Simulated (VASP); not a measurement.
# Si (Fd-3m) in VASP: vibrations by perturbation theory with PBE

Aim: the vibrations by perturbation theory of Si with PBE.

Everything below comes from runs of VASP 6.6.1. Logs are shortened: lines on timing, memory, paths and dates and some standing lists are left out, and cuts for length are marked.

**1. The cell of the first run**

Symmetry: Fd-3m, No. 227, cubic system. Conventional cell: a = 5.470 Å, b = 5.470 Å, c = 5.470 Å, α = 90.00°, β = 90.00°, γ = 90.00°. Within 3.1 Å of Si (site symmetry -43m) lie 4 Si at 2.37 Å.

**2. Vibrations by perturbation theory, PBE**

INCAR

```
SYSTEM = Si
PREC = Accurate
ENCUT = 520
EDIFF = 1E-8
ISMEAR = 0
SIGMA = 0.05
LREAL = .False.
LASPH = .True.
NELM = 100
ALGO = Normal
ISIF = 2
LWAVE = .False.
LCHARG = .False.
GGA = PE
NBANDS = 16
IBRION = 8
NSW = 1
```

KPOINTS

```
Automatic mesh
0
Gamma
  8 8 6
  0 0 0
```

POSCAR

```
Si
1.0
    0.0000000000     -2.7347607592     -2.7347607592
    0.0000000000      2.7347607592     -2.7347607592
    5.4695215184      0.0000000000      0.0000000000
Si
4
Direct
    0.5000000000      0.5000000000      0.0000000000
    0.0000000000      0.0000000000      0.5000000000
    1.0000000000      0.5000000000      0.2500000000
    0.5000000000      0.0000000000      0.7500000000
```

Potentials or basis: VASP PAW PBE potentials, release 64 (Si).

Launch:

```sh
$ cat potpaw_PBE.64/Si/POTCAR > POTCAR
$ mpirun -np 1 vasp_std > vasp.out
```

OUTCAR:

```text
SYSTEM = Si
   PREC = Accurate
   ENCUT = 520
   EDIFF = 1E-8
   ISMEAR = 0
   LREAL = .False.
   LASPH = .True.
   NELM = 100
   ISIF = 2
   GGA = PE
   IBRION = 8
   NSW = 1

 ion  position               nearest neighbor table
   1  0.500  0.500  0.000-   3 2.37   4 2.37   4 2.37   3 2.37
   2  0.000  0.000  0.500-   3 2.37   4 2.37   3 2.37   4 2.37
   3  0.000  0.500  0.250-   1 2.37   2 2.37   2 2.37   1 2.37
   4  0.500  0.000  0.750-   1 2.37   2 2.37   1 2.37   2 2.37

  LATTYP: Found a simple tetragonal cell.
 ALAT       =     3.8675357555
 C/A-ratio  =     1.4142135624

  Lattice vectors:

 A1 = (   0.0000000000,  -2.7347607592,  -2.7347607592)
 A2 = (   0.0000000000,   2.7347607592,  -2.7347607592)
 A3 = (   5.4695215184,   0.0000000000,   0.0000000000)

Analysis of symmetry for initial positions (statically):
=====================================================================
 Subroutine PRICEL returns following result:

  LATTYP: Found a face centered cubic cell.
 ALAT       =     5.4695215184

  Lattice vectors:

 A1 = (  -2.7347607592,   0.0000000000,   2.7347607592)
 A2 = (  -2.7347607592,  -2.7347607592,   0.0000000000)
 A3 = (  -0.0000000000,  -2.7347607592,   2.7347607592)

   2 primitive cells build up your supercell.

 Routine SETGRP: Setting up the symmetry group for a
 simple tetragonal supercell.

 Subroutine GETGRP returns: Found 16 space group operations
 (whereof  8 operations were pure point group operations)
 out of a pool of 16 trial point group operations.

The static configuration has the point symmetry D_2d.
 The point group associated with its full space group is D_4h.

Analysis of symmetry for dynamics (positions and initial velocities):
=====================================================================
 Subroutine PRICEL returns following result:

  LATTYP: Found a face centered cubic cell.
 ALAT       =     5.4695215184

  Lattice vectors:

 A1 = (  -2.7347607592,   0.0000000000,   2.7347607592)
 A2 = (  -2.7347607592,  -2.7347607592,   0.0000000000)
 A3 = (  -0.0000000000,  -2.7347607592,   2.7347607592)

   2 primitive cells build up your supercell.

 Routine SETGRP: Setting up the symmetry group for a
 simple tetragonal supercell.

 Subroutine GETGRP returns: Found 16 space group operations
 (whereof  8 operations were pure point group operations)
 out of a pool of 16 trial point group operations.

The dynamic configuration has the point symmetry D_2d.
 The point group associated with its full space group is D_4h.

 Subroutine INISYM returns: Found 16 space group operations
 (whereof  8 operations are pure point group operations),
 and found     2 'primitive' translations

----------------------------------------------------------------------------------------

                                     Primitive cell

  volume of cell :      40.9061

  direct lattice vectors                    reciprocal lattice vectors
[... 130 lines left out ...]
 Free energy of the ion-electron system (eV)
  ---------------------------------------------------
  ext. energy  EPLUGINS =         0.00000000
  ---------------------------------------------------
  free energy    TOTEN  =       -21.69725011 eV

  energy without entropy =      -21.69725011  energy(sigma->0) =      -21.69725011

 E-fermi :   5.8710     XC(G=0):  -9.3253

 val. band max:        5.6120948090   @ k =   0.0000   0.0000   0.0000
 cond. band min:       6.2229641387   @ k =   0.0000   0.0000   0.1667
 fundamental gap:      0.6108693297
 Fermi energy:         5.8710433675

 k-point     1 :       0.0000    0.0000    0.0000
  band No.  band energies     occupation
      1      -6.1997      2.00000
      2      -2.1328      2.00000
      3      -2.1328      2.00000
      4       2.8191      2.00000
      5       2.8191      2.00000
      6       5.6120      2.00000
[... 433 lines left out ...]
      3      -0.3317      2.00000
      4      -0.3317      2.00000
      5       2.5449      2.00000
      6       2.5449      2.00000
[... 8 lines left out ...]
     15      11.1858      0.00000
     16      11.1858      0.00000

 [... further k-points ...]
[... 5 lines left out ...]
  --------------------------------------------------------------------------------------
  -------------------------------------------------------------------------------------
  Total       -0.0394192     -0.0134980     -0.0134980      0.0000000      0.0000000      0.0000000
  in kB       -0.7719690     -0.2643388     -0.2643388      0.0000000      0.0000000      0.0000000
  external PRESSURE =      -0.4335488 kB  Pullay stress =       0.0000000 kB

 VOLUME and BASIS-vectors are now :
 -----------------------------------------------------------------------------
  energy-cutoff  :      520.00
  volume of cell :       81.81
      direct lattice vectors                 reciprocal lattice vectors
     0.000000000 -2.734760759 -2.734760759     0.000000000 -0.182831349 -0.182831349
     0.000000000  2.734760759 -2.734760759     0.000000000  0.182831349 -0.182831349
     5.469521518  0.000000000  0.000000000     0.182831349  0.000000000  0.000000000

 POSITION                                       TOTAL-FORCE (eV/Angst)
 -----------------------------------------------------------------------------------
      0.00000      0.00000     -2.73476         0.000000      0.000000      0.000000
      2.73476      0.00000      0.00000         0.000000      0.000000     -0.000000
      1.36738      1.36738     -1.36738        -0.000000     -0.000000      0.000000
      4.10214     -1.36738     -1.36738         0.000000     -0.000000     -0.000000
 -----------------------------------------------------------------------------------
    total drift:                                0.000000      0.000000     -0.000000

  FREE ENERGIE OF THE ION-ELECTRON SYSTEM (eV)
  ---------------------------------------------------
  free  energy   TOTEN  =       -21.6972501128 eV

  energy  without entropy=      -21.6972501128  energy(sigma->0) =      -21.69725011

[... ionic steps 2 to 3 ...]

--------------------------------------- Ionic step        4  -------------------------------------------

------------------------ aborting loop because EDIFF is reached ----------------------------------------

--------------------------------------- Ionic step        5  -------------------------------------------

 Free energy of the ion-electron system (eV)
  ---------------------------------------------------
  ---------------------------------------------------
  free energy    TOTEN  =        -0.01893512 eV

  energy without entropy =       -0.01893512

------------------------ aborting loop because EDIFF is reached ----------------------------------------

 INTERNAL STRAIN TENSOR  FOR ION    1  DIRECTION 2   (eV/Angst):
 -----------------------------------------------------------------------------
    -0.01417  0.00000  8.63158
     0.00000  0.00250  0.00000
     9.04539  0.00000  0.01339

 INTERNAL STRAIN TENSOR FOR ION    4 for displacements in x,y,z  (eV/Angst):
          X           Y           Z          XY          YZ          ZX
  --------------------------------------------------------------------------------
  x     0.00000     0.00000     0.00000     0.00000    -9.04204     0.00000
  y     0.00000     0.00000     0.00000     0.00000     0.00000    -8.63158
  z     0.00000     0.00000     0.00000    -9.04539     0.00000     0.00000

 SECOND DERIVATIVES (NOT SYMMETRIZED)
 ------------------------------------
               1X          1Y          1Z          2X          2Y          2Z          3X          3Y          3Z          4X          4Y          4Z
  1X   -14.842169    0.000000    0.000000    1.807136   -0.000000   -0.000000    6.517517    0.000000    0.000000    6.517517   -0.000000   -0.000000
  1Y     0.000000  -12.267706    0.000000    0.000000   -0.835677    0.000000    0.000000    6.551691    4.616620    0.000000    6.551691   -4.616620
  1Z     0.000000    0.000000  -12.267706    0.000000    0.000000   -0.835677    0.000000    4.616620    6.551691    0.000000   -4.616620    6.551691
  2X     1.807136   -0.000000   -0.000000  -14.842169    0.000000    0.000000    6.517517   -0.000000   -0.000000    6.517517    0.000000    0.000000
  2Y     0.000000   -0.835677    0.000000    0.000000  -12.267706    0.000000    0.000000    6.551691   -4.616620    0.000000    6.551691    4.616620
  2Z     0.000000    0.000000   -0.835677    0.000000    0.000000  -12.267706    0.000000   -4.616620    6.551691    0.000000    4.616620    6.551691
  3X     6.517517    0.000000    0.000000    6.517517   -0.000000   -0.000000  -14.842169    0.000000    0.000000    1.807136   -0.000000   -0.000000
  3Y     0.000000    6.551691    4.616620    0.000000    6.551691   -4.616620    0.000000  -12.267706    0.000000    0.000000   -0.835677    0.000000
  3Z     0.000000    4.616620    6.551691    0.000000   -4.616620    6.551691    0.000000    0.000000  -12.267706    0.000000    0.000000   -0.835677
  4X     6.517517   -0.000000   -0.000000    6.517517    0.000000    0.000000    1.807136   -0.000000   -0.000000  -14.842169    0.000000    0.000000
  4Y     0.000000    6.551691   -4.616620    0.000000    6.551691    4.616620    0.000000   -0.835677    0.000000    0.000000  -12.267706    0.000000
  4Z     0.000000   -4.616620    6.551691    0.000000    4.616620    6.551691    0.000000    0.000000   -0.835677    0.000000    0.000000  -12.267706

 Eigenvectors and eigenvalues of the dynamical matrix
 ----------------------------------------------------

   1 f  =   15.101505 THz    94.885551 2PiTHz  503.731970 cm-1    62.454776 meV
             X         Y         Z           dx          dy          dz
      0.000000  0.000000 -2.734761     0.000000   -0.175158   -0.468316
      2.734761  0.000000  0.000000     0.000000   -0.175158   -0.468316
      1.367380  1.367380 -1.367380    -0.000000    0.175158    0.468316
      4.102141 -1.367380 -1.367380    -0.000000    0.175158    0.468316
[... 71 lines left out ...]
  12 f  =    0.000000 THz     0.000002 2PiTHz    0.000009 cm-1     0.000001 meV
             X         Y         Z           dx          dy          dz
      0.000000  0.000000 -2.734761    -0.252589   -0.423035   -0.085091
      2.734761  0.000000  0.000000    -0.252589   -0.423035   -0.085091
      1.367380  1.367380 -1.367380    -0.252589   -0.423035   -0.085091
      4.102141 -1.367380 -1.367380    -0.252589   -0.423035   -0.085091

--------------------------------------------------------------------------------------------------------

 ELASTIC MODULI CONTR FROM IONIC RELAXATION (kBar)
 Direction    XX          YY          ZZ          XY          YZ          ZX
 --------------------------------------------------------------------------------
 XX           0.0000      0.0000      0.0000      0.0000      0.0000      0.0000
 YY           0.0000      0.0000      0.0000      0.0000      0.0000      0.0000
 ZZ           0.0000      0.0000      0.0000      0.0000      0.0000      0.0000
 XY           0.0000      0.0000      0.0000   -244.5646     -0.0000      0.0000
 YZ           0.0000      0.0000      0.0000     -0.0000   -245.6651      0.0000
 ZX           0.0000      0.0000      0.0000      0.0000      0.0000   -222.6997
 --------------------------------------------------------------------------------
```

Wall time 6.9 min (1 thread of Intel Xeon (Emerald Rapids), shared host); peak memory 0.4 GiB.

Results:

```
Highest phonon frequency at Γ : 504 cm⁻¹
```

Phonon frequencies in cm⁻¹ (negative: imaginary):
```csv
q point,frequencies
"(0.000, 0.000, 0.000)",0 0 0 146 146 402 402 447 447 502 504 504
```
